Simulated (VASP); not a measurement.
A run of VASP 6.6.1:

File INCAR:

```
PREC = Accurate
ENCUT = 600
EDIFF = 1E-6
ISMEAR = -1
SIGMA = 0.03
LREAL = F
LASPH = T
NELM = 60
ALGO = Normal
ISIF = 3
LWAVE = F
LCHARG = F
GGA = PS
IBRION = 2
NSW = 100
EDIFFG = -0.01
```

KPOINTS

```
Automatic mesh
0
Gamma
  6 6 6
```

File POSCAR:

```
AgPdF3
1.0
    4.0413422200      0.0000000000      0.0000000000
    0.0000000000      4.0413422200      0.0000000000
    0.0000000000      0.0000000000      4.0413422200
Ag Pd F
1 1 3
Direct
    0.0000000000      0.0000000000      0.0000000000
    0.5000000000      0.5000000000      0.5000000000
    0.0000000000      0.5000000000      0.5000000000
    0.5000000000      0.0000000000      0.5000000000
    0.5000000000      0.5000000000      0.0000000000
```

Potentials or basis: VASP PAW PBE potentials, release 64 (Ag, Pd, F).

Run with:

```bash
$ cat potpaw_PBE.64/Ag/POTCAR potpaw_PBE.64/Pd/POTCAR potpaw_PBE.64/F/POTCAR > POTCAR
$ mpirun -np 1 vasp_std > vasp.out
```

Hardware: 1 thread of Intel(R) Xeon(R) Processor (Emerald Rapids), with other jobs on the host.

Question: How long does it take, and how much memory?

Answer: It took 59 s on 1 thread of Intel(R) Xeon(R) Processor (Emerald Rapids), with other jobs on the host, peak memory 0.21 GiB. Counts: scf iterations 31, k points 20, ion steps 3.
